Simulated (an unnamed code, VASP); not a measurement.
## Cu: VASP beside the unnamed code

```
Cu
1.0
     1.16973   -3.81732    0.00000
     1.16973    3.81732    0.00000
     0.00000    0.00000    2.37648
Cu
2
Direct
  0.13387 0.86613 0.25000
  0.86613 0.13387 0.75000
```

Alike in both runs: task single point; functional PBEsol; k mesh 20 × 20 × 20; occupations gaussian, width 0.15 eV; no spin polarisation.

```csv
,VASP,unnamed code
version,VASP 6.6.1,unnamed code
potentials or method,"VASP PAW PBE potentials, release 64 (Cu)","scalar-relativistic, plane waves, PAW"
plane-wave cutoff (eV),600,420
valence electrons in the cell,22,38
```

The unnamed code gave:

- gap on the k mesh at the Fermi level (eV): none
- pressure (GPa): 22.7
- traceless stress, the component that is largest in VASP (GPa): -1.21
- rms of the force components (eV/Å): 0.106

**Question.** Which values does VASP return?

**Answer.** gap on the k mesh at the Fermi level (eV): none; pressure (GPa): 23.5; traceless stress, the component that is largest in VASP (GPa): -1.33; rms of the force components (eV/Å): 0.109.

VASP's potentials were made for PBE, not for PBEsol. Atom by atom the forces differ by 0.003 eV/Å (rms over components). A gap of «none» marks a metal or a gap that the smearing closes. The functional is the same, so the differences come from potentials, cutoffs and numerics. VASP's potentials hold 22 valence electrons a cell and the unnamed code's 38, so a difference there can come from the potentials and not from the codes.

How long it took:

- unnamed code: 30 s of wall time on 1 thread of an Intel Xeon at 2.7 GHz, started by `dft run input.yaml --threads 1 --pin off --max-ram 2560MiB --backend cpu --events-out ev --progress --plain --runs-dir out`.

Each time is that of a single run on a host shared with other jobs, which can slow it. A run may also have computed things that aren't shown. The unnamed code was a development build.
